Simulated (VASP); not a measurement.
# Nb2SnSe (I4/mmm) in VASP: single point with PBE

Aim: the single point of Nb2SnSe with PBE.

Program: VASP 6.6.1. These are calculated values, not measurements. Logs are shortened: lines on timing, memory, paths and dates and some standing lists are left out, and cuts for length are marked.

### 1 The cell of the first run

It takes space group I4/mmm (No. 139, tetragonal). The conventional cell has a = 5.514 Å, b = 5.514 Å, c = 5.673 Å, α = 90.00°, β = 90.00°, γ = 90.00°. Within 3.6 Å of Nb (site symmetry mmm) lie 2 Sn at 2.76 Å and 2 Se at 2.76 Å and 2 Nb at 2.84 Å. Sn (site symmetry 4/mmm) has 4 Nb at 2.76 Å and 2 Se at 2.84 Å within 3.6 Å. Se (site symmetry 4/mmm) has 4 Nb at 2.76 Å and 2 Sn at 2.84 Å within 3.6 Å.

The cell was generated, and may not be a known phase.

### 2 Single point, PBE

The input, INCAR:

```
  ALGO = Normal
  EDIFF = 1E-6
  ENCUT = 500
  GGA = PE
  GGA_COMPAT = False
  ISIF = 2
  ISMEAR = 0
  LASPH = True
  LCHARG = False
  LREAL = False
  LWAVE = False
  NBANDS = 31
  NELM = 120
  PREC = Accurate
  SIGMA = 0.15
```

The input, KPOINTS:

```
k-points
0
Gamma
  4 4 4
```

The input, POSCAR:

```
Nb2SnSe
1.0
   -2.7568566964      2.7568566964      2.8365566553
    2.7568566964     -2.7568566964      2.8365566553
    2.7568566964      2.7568566964     -2.8365566553
Nb Sn Se
2 1 1
Direct
    0.5000000000      0.0000000000      0.5000000000
    0.0000000000      0.5000000000      0.5000000000
    0.5000000000      0.5000000000      0.0000000000
    0.0000000000      0.0000000000      0.0000000000
```

Potentials or basis: VASP PAW PBE potentials, release 64 (Nb_sv, Sn_d, Se).

Started as:

```bash
$ cat potpaw_PBE.64/Nb_sv/POTCAR potpaw_PBE.64/Sn_d/POTCAR potpaw_PBE.64/Se/POTCAR > POTCAR
$ mpirun -np 1 vasp_std > vasp.out
```

OUTCAR:

```text
EDIFF = 1E-6
   ENCUT = 500
   GGA = PE
   ISIF = 2
   ISMEAR = 0
   LASPH = True
   LREAL = False
   NELM = 120
   PREC = Accurate

 ion  position               nearest neighbor table
   1  0.500  0.000  0.500-   3 2.76   4 2.76   3 2.76   4 2.76   2 2.84   2 2.84
   2  0.000  0.500  0.500-   3 2.76   4 2.76   4 2.76   3 2.76   1 2.84   1 2.84
   3  0.500  0.500  0.000-   1 2.76   2 2.76   1 2.76   2 2.76   4 2.84   4 2.84
   4  0.000  0.000  0.000-   1 2.76   2 2.76   2 2.76   1 2.76   3 2.84   3 2.84

  LATTYP: Found a body centered tetragonal cell.
 ALAT       =     5.5137133928
 C/A-ratio  =     1.0289097214

  Lattice vectors:

 A1 = (  -2.7568566964,   2.7568566964,   2.8365566553)
 A2 = (   2.7568566964,  -2.7568566964,   2.8365566553)
 A3 = (   2.7568566964,   2.7568566964,  -2.8365566553)

Analysis of symmetry for initial positions (statically):
=====================================================================
 Subroutine PRICEL returns:
 Original cell was already a primitive cell.

 Routine SETGRP: Setting up the symmetry group for a
 body centered tetragonal supercell.

 Subroutine GETGRP returns: Found 16 space group operations
 (whereof 16 operations were pure point group operations)
 out of a pool of 16 trial point group operations.

The static configuration has the point symmetry D_4h.

Analysis of symmetry for dynamics (positions and initial velocities):
=====================================================================
 Subroutine PRICEL returns:
 Original cell was already a primitive cell.

 Routine SETGRP: Setting up the symmetry group for a
 body centered tetragonal supercell.

 Subroutine GETGRP returns: Found 16 space group operations
 (whereof 16 operations were pure point group operations)
 out of a pool of 16 trial point group operations.

The dynamic configuration has the point symmetry D_4h.

 Subroutine INISYM returns: Found 16 space group operations
 (whereof 16 operations are pure point group operations),
 and found     1 'primitive' translations

----------------------------------------------------------------------------------------

                                     Primitive cell

  volume of cell :      86.2343

  direct lattice vectors                    reciprocal lattice vectors
[... 76 lines left out ...]
   LASPH  =      T    aspherical Exc in radial PAW
   ENCUT  =  500.0 eV  36.75 Ry    6.06 a.u.   8.79  8.79  8.79*2*pi/ulx,y,z
   NELM   =    120;   NELMIN=  2; NELMDL= -5     # of ELM steps
   EDIFF  = 0.1E-05   stopping-criterion for ELM
   LREAL  =      F    real-space projection
   EDIFFG = 0.1E-04   stopping-criterion for IOM
   NSW    =      0    number of steps for IOM
   IBRION =     -1    ionic relax: 0-MD 1-quasi-New 2-CG
   NFREE  =      0    steps in history (QN), initial steepest desc. (CG)
   ISIF   =      2    stress and relaxation
   ISYM   =      2    0-nonsym 1-usesym 2-fastsym
   POTIM  = 0.5000    time-step for ionic-motion
   TEBEG  =    0.0;   TEEND  =   0.0 temperature during run
   PSTRESS=    0.0 pullay stress
   NELECT =      46.0000    total number of electrons
   NUPDOWN=      -1.0000    fix difference up-down
   EMIN   =  10.00;   EMAX   =-10.00  energy-range for DOS
   EFERMI =   0.00;   METHOD = LEGACY
   ISMEAR =     0;   SIGMA  =   0.15  broadening in eV -4-tet -1-fermi 0-gaus
   EFERMI_NEDOS =   21; number of points for ismear=-14 and -15
   IALGO  =     38    algorithm
   IMIX   =      4    mixing-type and parameters
     AMIX     =   0.40;   BMIX     =  1.00
     AMIX_MAG =   1.60;   BMIX_MAG =  1.00
  volume/ion in A,a.u.               =      21.56       145.48
  Fermi-wavevector in a.u.,A,eV,Ry     =   1.327703  2.508994 23.984274  1.762794
  Thomas-Fermi vector in A             =   2.456995
   LORBIT       =      0    0 simple, 1 ext, 2 COOP (PROOUT), +10 PAW based schemes
   GGA     = PE    functional components
   LHFCALC =     F    Hartree Fock is set to
   AEXX    =    0.0000 exact exchange contribution
   IVDW    =     0    specifies the selected vdW correction
   LEPSILON=     F    determine dielectric tensor
   LRPA    =     F    only Hartree local field effects (RPA)
 non-spin polarized calculation
 Gauss-broadening in eV      SIGMA  =   0.15
  energy-cutoff  :      500.00
  volume of cell :       86.23
 maximum number of plane-waves:      2230
   NGX = 17   NGY = 17   NGZ = 17

 number of electron      45.9999996 magnetization

 Free energy of the ion-electron system (eV)
  ---------------------------------------------------
  ext. energy  EPLUGINS =         0.00000000
  ---------------------------------------------------
  free energy    TOTEN  =       -26.11636071 eV

  energy without entropy =      -26.07800558  energy(sigma->0) =      -26.09718314

 E-fermi :   9.0361     XC(G=0): -11.1268

 val. band max:        9.0271783482   @ k =   0.5000   0.0000  -0.0000
 cond. band min:       9.0496005703   @ k =   0.5000   0.0000  -0.0000
 fundamental gap:      0.0224222222
 Fermi energy:         9.0360977100

 k-point     1 :       0.0000    0.0000    0.0000
  band No.  band energies     occupation
      1     -46.3043      2.00000
      2     -46.1908      2.00000
      3     -22.5703      2.00000
      4     -22.5703      2.00000
      5     -22.5495      2.00000
      6     -22.3708      2.00000
[... 431 lines left out ...]
     30      11.2285      0.00000
     31      12.7404      0.00000

------------------------ aborting loop because EDIFF is reached ----------------------------------------

  FORCE on cell =-STRESS in cart. coord.  units (eV):
  Direction    XX          YY          ZZ          XY          YZ          ZX
  --------------------------------------------------------------------------------------
  -------------------------------------------------------------------------------------
  Total       -0.1253357     -0.1253357      0.1062877      0.0000000      0.0000000      0.0000000
  in kB       -2.3286563     -2.3286563      1.9747570      0.0000000      0.0000000      0.0000000
  external PRESSURE =      -0.8941852 kB  Pullay stress =       0.0000000 kB

 VOLUME and BASIS-vectors are now :
 -----------------------------------------------------------------------------
  energy-cutoff  :      500.00
  volume of cell :       86.23
      direct lattice vectors                 reciprocal lattice vectors
    -2.756856696  2.756856696  2.836556655     0.000000000  0.181365974  0.176270056
     2.756856696 -2.756856696  2.836556655     0.181365974  0.000000000  0.176270056
     2.756856696  2.756856696 -2.836556655     0.181365974  0.181365974  0.000000000

 POSITION                                       TOTAL-FORCE (eV/Angst)
 -----------------------------------------------------------------------------------
      0.00000      2.75686      0.00000         0.000000      0.000000     -0.000000
      2.75686      0.00000      0.00000         0.000000      0.000000      0.000000
      0.00000      0.00000      2.83656        -0.000000     -0.000000     -0.000000
      0.00000      0.00000      0.00000         0.000000      0.000000     -0.000000
 -----------------------------------------------------------------------------------
    total drift:                                0.000000      0.000000     -0.000000

  FREE ENERGIE OF THE ION-ELECTRON SYSTEM (eV)
  ---------------------------------------------------
  free  energy   TOTEN  =       -26.1163607109 eV

  energy  without entropy=      -26.0780055786  energy(sigma->0) =      -26.09718314
```

stdout:

```text
POSCAR found type information on POSCAR NbSnSe
 POSCAR found :  3 types and       4 ions
 scaLAPACK will be used
 LDA part: xc-table for (Slater+PW92), standard interpolation
 POSCAR, INCAR and KPOINTS ok, starting setup
 FFT: planning ... GRIDC
 FFT: planning ... GRID_SOFT
 FFT: planning ... GRID
 WAVECAR not read
 entering main loop
```

It took 72 s on 1 thread of Intel Xeon 8259CL, shared host; peak memory 0.22 GiB.

Results:

| Item | Value |
| --- | --- |
| Free energy | -26.1164 eV |
| Pressure | -0.1 GPa |
| Band gap on the k mesh | zero (bands 23 and 24 overlap by 0.62 eV) |

Caveat: the k points lie up to 0.40 Å⁻¹ apart, too coarse for converged energies and pressures of a metal; spin-orbit coupling is left out, which moves the levels of the heavy elements.

The gap in the log of VASP goes by the Fermi energy; the results here count the filled bands.